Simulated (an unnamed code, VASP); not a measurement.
# Two plane-wave programs on InAs

The input POSCAR:

```
InAs
1.0
    0.0000000000      2.8456929513      3.4148315416
    2.8456929513      0.0000000000      3.4148315416
    2.8456929513      2.8456929513      0.0000000000
In As
1 1
Direct
    0.0000000000      0.0000000000      0.0000000000
    0.7500000000      0.7500000000      0.7500000000
```

Contents of INCAR.step1:

```
  PREC = Accurate
  ENCUT = 520
  ISMEAR = 0
  SIGMA = 0.03
  LREAL = F
  LASPH = T
  NELM = 100
  NBANDS = 16
  GGA = PE
  ALGO = Normal
  EDIFF = 1E-4
  LWAVE = T
  LCHARG = F
```

Contents of INCAR.step2:

```
  PREC = Accurate
  ENCUT = 520
  EDIFF = 1E-7
  ISMEAR = 0
  SIGMA = 0.03
  LREAL = F
  LASPH = T
  NELM = 100
  ALGO = Normal
  ISIF = 2
  LWAVE = F
  LCHARG = F
  METAGGA = R2SCAN
  LMIXTAU = T
  NBANDS = 16
  ISTART = 1
```

The input KPOINTS:

```
regular mesh
0
Gamma
  10 10 10
```

Input for the unnamed code:

```yaml
crystal:
  lattice:
    - [0.0, 2.8456929513, 3.4148315416]
    - [2.8456929513, 0.0, 3.4148315416]
    - [2.8456929513, 2.8456929513, 0.0]
  atoms:
    - { symbol: In, position: [0.0, 0.0, 0.0] }
    - { symbol: As, position: [0.75, 0.75, 0.75] }
basis:
  ecutwfc: 500
kpoints:
  mp_grid: { grid: [10, 10, 10] }
hamiltonian:
  xc: r2scan
scf:
  occupations: { method: gaussian, width: 0.03 }
output:
  forces: true
  stress: true
  eigenvalues: true
```

Alike in both runs: task single point; functional r2SCAN; k mesh 10 × 10 × 10; occupations gaussian, width 0.03 eV; no spin polarisation.

|  | VASP | unnamed code |
| --- | --- | --- |
| version | VASP 6.6.1 | unnamed code |
| potentials or method | VASP PAW PBE potentials, release 64 (In_d, As) | scalar-relativistic, plane waves, PAW |
| plane-wave cutoff (eV) | 520 | 500 |
| valence electrons in the cell | 18 | 28 |

```tsv
	VASP	unnamed code	unnamed code less VASP
gap on the k mesh at the Fermi level (eV)	none	none	-
pressure (GPa)	1.3	1.3	-0.01
traceless stress, the component that is largest in VASP (GPa)	-6.33	-6.32	+0.014
```

VASP's potentials were made for PBE, not for r2SCAN. A gap of «none» marks a metal or a gap that the smearing closes. With one functional, cell and mesh, what is left measures potentials, basis and numerics. VASP's potentials hold 18 valence electrons a cell and the unnamed code's 28, so a difference there can come from the potentials and not from the codes.

Cost of the runs:

|  | unnamed code | VASP |
| --- | --- | --- |
| wall time | 6.5 s | not given |
| run on | 1 thread | 1 core |
| processor | AMD EPYC 9R45 (Zen 5) | Intel Xeon 6975P-C (Granite Rapids) |
| launch command | `dft run input.yaml --threads 1 --pin off --max-ram 2560MiB --backend cpu --events-out ev --progress --plain --runs-dir out` | `mpirun -np 1 vasp_std > vasp.out` |

Each time is that of a single run on a shared host, so it is rough. A run may also have computed things that aren't shown. The unnamed code was a development build.
